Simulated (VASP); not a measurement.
Write the native input for VASP 6.6.1 that does the following.

```yaml
Task: single point
Functional: PBE
Potentials_or_basis: VASP PAW PBE potentials, release 64 (Ta_pv, Cu, Te)
Cutoff: 600 eV
k_mesh: 6 × 6 × 2
Occupations: gaussian, width 0.1 eV
Spin: no spin polarisation
Dipole_correction: no
Further_INCAR_settings: ALGO = Normal; EDIFF = 1e-06; NBANDS = 44
```

The structure of TaCuTe2 lies in POSCAR:

```
TaCuTe2
1.0
    3.6631372476      0.0000000000      0.0000000000
   -1.8315686238      3.1723699140      0.0000000000
    0.0000000000      0.0000000000     14.9025420087
Ta Cu Te
2 2 4
Direct
    0.6666666667      0.3333333333      0.1291095823
    0.3333333333      0.6666666667      0.6291095823
    0.6666666667      0.3333333333      0.3704174091
    0.3333333333      0.6666666667      0.8704174091
    0.0000000000      0.0000000000     -0.0002390015
    0.3333333333      0.6666666667      0.2542006502
    0.0000000000      0.0000000000      0.4997609985
    0.6666666667      0.3333333333      0.7542006502
```

The input as run:

INCAR

```
PREC = Accurate
ENCUT = 600
EDIFF = 1E-6
ISMEAR = 0
SIGMA = 0.1
LREAL = F
LASPH = T
NELM = 120
ALGO = Normal
ISIF = 2
LWAVE = F
LCHARG = T
GGA = PE
LELF = T
LVHAR = T
NBANDS = 44
GGA_COMPAT = F
```

KPOINTS

```
regular mesh
0
Gamma
  6 6 2
```

Potentials or basis: VASP PAW PBE potentials, release 64 (Ta_pv, Cu, Te).

The run is started by

```bash
$ cat potpaw_PBE.64/Ta_pv/POTCAR potpaw_PBE.64/Cu/POTCAR potpaw_PBE.64/Te/POTCAR > POTCAR
$ mpirun -np 1 vasp_std > vasp.out
```

It gave:

* Pressure: 0.0 GPa
* Largest force: 0.026 eV/Å
* Band gap on the k mesh: 0.05 eV (least direct gap 0.14 eV)

Caveat: spin-orbit coupling is left out, which moves the levels of the heavy elements.

Run time: 4.2 min on 1 thread of Intel Xeon 8259CL, on a shared host, peak memory 0.39 GiB.
